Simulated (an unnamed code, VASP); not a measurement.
Hf9Si20: VASP beside the unnamed code

```
Hf Si
1.0
     3.65000    0.00000   -7.27220
     7.30000    0.00000    3.63610
     1.82500   -7.17250   -3.63610
Hf Si
9 20
Direct
  0.99720 0.55077 0.79447
  0.60104 0.75235 0.79591
  0.20305 0.94765 0.79591
  0.80833 0.14923 0.79447
  0.39736 0.25017 0.21259
  0.99004 0.44983 0.21259
  0.59468 0.64873 0.21229
  0.19546 0.85000 0.20908
  0.79303 0.05127 0.21229
  0.75249 0.35000 0.09502
  0.34552 0.54618 0.10368
  0.94963 0.74857 0.10770
  0.54268 0.95143 0.10770
  0.15080 0.15382 0.10368
  0.08271 0.26083 0.87440
  0.64290 0.43917 0.87440
  0.26313 0.62998 0.87559
  0.85160 0.85000 0.89681
  0.46129 0.07002 0.87559
  0.04971 0.35000 0.50058
  0.64275 0.54755 0.51089
  0.24828 0.74940 0.50173
  0.84999 0.95060 0.50173
  0.44636 0.15245 0.51089
  0.73857 0.25222 0.51452
  0.34691 0.44778 0.51452
  0.94913 0.65184 0.50021
  0.55002 0.85000 0.49997
  0.15067 0.04816 0.50021
```

Change from the starting cell: Hf vacancy (site c), charge +0, atoms relaxed at the host's cell.

Alike in both runs: functional PBEsol; k mesh 4 × 3 × 4; occupations gaussian, width 0.1 eV; no spin polarisation.

The unnamed code relaxed the structure, and its values are those at the end. VASP's run is a single point on that final structure, the one shown.

```csv
,VASP,unnamed code
version,VASP 6.6.1,unnamed code
potentials or method,"VASP PAW PBE potentials, release 64 (Hf_pv, Si)","scalar-relativistic, plane waves, PAW"
plane-wave cutoff (eV),400,420
valence electrons in the cell,170,314
```

```csv
,VASP,unnamed code,unnamed code less VASP
gap on the k mesh at the Fermi level (eV),none,none,-
rms of the force components (eV/Å),0.007,0.002,-0.0044
```

VASP's potentials were made for PBE, not for PBEsol. A gap of «none» marks a metal or a gap that the smearing closes. VASP's potentials hold 170 valence electrons a cell and the unnamed code's 314, so a difference there can come from the potentials and not from the codes.

Neither program's run includes spin-orbit coupling.

Time and hardware:

|  | VASP | unnamed code |
| --- | --- | --- |
| wall time | not given | 150 s |
| run on | 1 core | 4 threads |
| processor | Intel Xeon 6975P-C (Granite Rapids) | virtual AMD Turin (Zen 5) |
| launch command | `mpirun -np 1 vasp_std > vasp.out` | `dft run input.yaml --threads 4 --pin off --max-ram 10240MiB --backend cpu --events-out ev --progress --plain --runs-dir out` |

Each time is that of a single run on a shared host, so it is rough. The unnamed code's time covers its whole relaxation, of 5 steps. The unnamed code was a development build. These times show the scale of the cost.
